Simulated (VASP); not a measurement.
Write the native input for VASP 6.6.1 that does the following.

| Property | Result |
| --- | --- |
| Task | electric field gradients |
| Functional | HSE06 |
| Potentials or basis | VASP PAW PBE potentials, release 64 (P) |
| Cutoff | 520 eV |
| k mesh | 2 × 4 × 3 |
| Occupations | fermi-dirac, width 0.05 eV |
| Spin | no spin polarisation |
| Dipole correction | no |
| Grid for exact exchange (PRECFOCK) | Fast |
| Further INCAR settings | ALGO = Normal; EDIFF = 1e-08; NBANDS = 30 |
| Share of exact exchange | 0.25 |
| Screening parameter | 0.2079 1/Å |

P:

```xyz
8
Lattice="3.3164 -10.4840 0.0000 1.6582 5.2420 0.0000 0.0000 0.0000 4.3793" Properties=species:S:1:pos:R:3 pbc="T T T"
P     1.6582   -4.1766    0.3533
P     3.3164   -9.4186    0.3533
P     1.6582   -1.0654    2.5430
P     3.3164   -6.3074    2.5430
P     1.6582    4.1766    4.0260
P     3.3164   -1.0654    4.0260
P     1.6582    1.0654    1.8363
P     3.3164   -4.1766    1.8363
```

These files were run (other wordings do the same):

POSCAR

```
P
1.0
    3.3164000000    -10.4840000000      0.0000000000
    1.6582000000      5.2420000000      0.0000000000
    0.0000000000      0.0000000000      4.3793000000
P
8
Direct
    0.4491900000      0.1016200000      0.0806800000
    0.9491900000      0.1016200000      0.0806800000
    0.3008100000      0.3983800000      0.5806800000
    0.8008100000      0.3983800000      0.5806800000
    0.0508100000      0.8983800000      0.9193200000
    0.5508100000      0.8983800000      0.9193200000
    0.1991900000      0.6016200000      0.4193200000
    0.6991900000      0.6016200000      0.4193200000
```

INCAR.step1

```
ALGO = Normal
EDIFF = 1E-5
ENCUT = 520
GGA = PE
ISIF = 2
ISMEAR = -1
LASPH = True
LCHARG = False
LREAL = False
LWAVE = True
NBANDS = 30
NELM = 100
PREC = Accurate
SIGMA = 0.05
```

INCAR.step2

```
ALGO = Normal
EDIFF = 1E-8
ENCUT = 520
GGA = PE
HFSCREEN = 0.2079
ISIF = 2
ISMEAR = -1
ISTART = 1
LASPH = True
LCHARG = False
LEFG = True
LHFCALC = True
LREAL = False
LWAVE = False
NBANDS = 30
NELM = 100
PREC = Accurate
PRECFOCK = Fast
SIGMA = 0.05
```

KPOINTS

```
k-points
0
Gamma
  2 4 3
```

Potentials or basis: VASP PAW PBE potentials, release 64 (P).

Launch:

```console
$ cat potpaw_PBE.64/P/POTCAR > POTCAR
$ cp INCAR.step1 INCAR
$ mpirun -np 1 vasp_std > vasp.out
$ cp INCAR.step2 INCAR
$ mpirun -np 1 vasp_std > vasp.out
```

It gave:

The pressure is -0.6 GPa, the largest force is 0.366 eV/Å and the band gap on the k mesh is 0.26 eV. The largest electric field gradient by atom is P -81.9 V/Å².

Caveat: the k points lie up to 0.50 Å⁻¹ apart; without QUAD_EFG the Cq values of the log hold for a quadrupole moment of 1 mb, not for the nuclei; the PAW data sets were made with another functional, which shifts forces and pressure a little.

It took 81 min on 1 thread of Oxide Virtual Turin-like Processor, with other jobs on the host, peak memory 0.42 GiB.
